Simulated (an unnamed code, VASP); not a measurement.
## Al3Ni2 in VASP and in the unnamed code

File POSCAR:

```
Al3Ni2
1.0
    3.8063852941      0.0000000000      0.0000000000
   -1.9031926470      3.2964263612      0.0000000000
    0.0000000000      0.0000000000      4.8615270261
Al Ni
3 2
Direct
    0.0000000000      0.0000000000      0.0000000000
    0.3333333333      0.6666666667      0.6484376367
    0.6666666667      0.3333333333      0.3515623633
    0.3333333333      0.6666666667      0.1462123368
    0.6666666667      0.3333333333      0.8537876632
```

Contents of INCAR.step1:

```
SYSTEM = Al3Ni2
  ALGO = Normal
  EDIFF = 1E-4
  ENCUT = 520
  GGA = PE
  ISMEAR = 0
  LASPH = .True.
  LCHARG = .False.
  LREAL = .False.
  LWAVE = .True.
  NBANDS = 22
  NELM = 100
  PREC = Accurate
  SIGMA = 0.15
```

INCAR.step2

```
SYSTEM = Al3Ni2
  ALGO = Normal
  EDIFF = 1E-6
  ENCUT = 520
  ISIF = 2
  ISMEAR = 0
  ISTART = 1
  LASPH = .True.
  LCHARG = .True.
  LELF = .True.
  LMIXTAU = .True.
  LREAL = .False.
  LVHAR = .True.
  LWAVE = .False.
  METAGGA = R2SCAN
  NBANDS = 22
  NELM = 100
  PREC = Accurate
  SIGMA = 0.15
```

Contents of KPOINTS:

```
k-points
0
Gamma
  12 12 10
  0 0 0
```

Input for the unnamed code:

```yaml
crystal:
  lattice:
    - [3.8063852941, 0.0, 0.0]
    - [-1.903192647, 3.2964263612, 0.0]
    - [0.0, 0.0, 4.8615270261]
  atoms:
    - { symbol: Al, position: [0.0, 0.0, 0.0] }
    - { symbol: Al, position: [0.3333333333, 0.6666666667, 0.6484376367] }
    - { symbol: Al, position: [0.6666666667, 0.3333333333, 0.3515623633] }
    - { symbol: Ni, position: [0.3333333333, 0.6666666667, 0.1462123368] }
    - { symbol: Ni, position: [0.6666666667, 0.3333333333, 0.8537876632] }
basis:
  ecutwfc: 500
kpoints:
  mp_grid: { grid: [12, 12, 10] }
hamiltonian:
  xc: r2scan
scf:
  occupations: { method: gaussian, width: 0.15 }
output:
  forces: true
  stress: true
  eigenvalues: true
```

Change from the starting cell: strain -0.0500 x Voigt [1, 1, 0, 0, 0, 0], atoms carried along.

Alike in both runs: task single point; functional r2SCAN; k mesh 12 × 12 × 10; occupations gaussian, width 0.15 eV; no spin polarisation.

|  | VASP | unnamed code |
| --- | --- | --- |
| version | VASP 6.6.1 | unnamed code |
| potentials or method | VASP PAW PBE potentials, release 64 (Al, Ni) | scalar-relativistic, plane waves, PAW |
| plane-wave cutoff (eV) | 520 | 500 |
| valence electrons in the cell | 29 | 45 |

The unnamed code gave:

| Item | Value |
| --- | --- |
| gap on the k mesh at the Fermi level (eV) | none |
| pressure (GPa) | 18.7 |
| traceless stress, the component that is largest in VASP (GPa) | -8.83 |
| rms of the force components (eV/Å) | 0.109 |

Question: Estimate VASP's values.

Answer: gap on the k mesh at the Fermi level (eV): none; pressure (GPa): 18.4; traceless stress, the component that is largest in VASP (GPa): -8.75; rms of the force components (eV/Å): 0.117.

VASP's potentials were made for PBE, not for r2SCAN. Atom by atom the forces differ by 0.009 eV/Å (rms over components). A gap of «none» marks a metal or a gap that the smearing closes. VASP's potentials hold 29 valence electrons a cell and the unnamed code's 45, so a difference there can come from the potentials and not from the codes.

How long it took:

- unnamed code: 70 s of wall time on 1 thread of an Intel Xeon at 2.5 GHz (Skylake/Cascade Lake), started by `dft run input.yaml --threads 1 --pin off --max-ram 2560MiB --backend cpu --events-out ev --progress --plain --runs-dir out`.

Each time is that of a single run on a host shared with other jobs, which can slow it. A time includes anything else that the run computed. The unnamed code was a development build. These times show the scale of the cost.
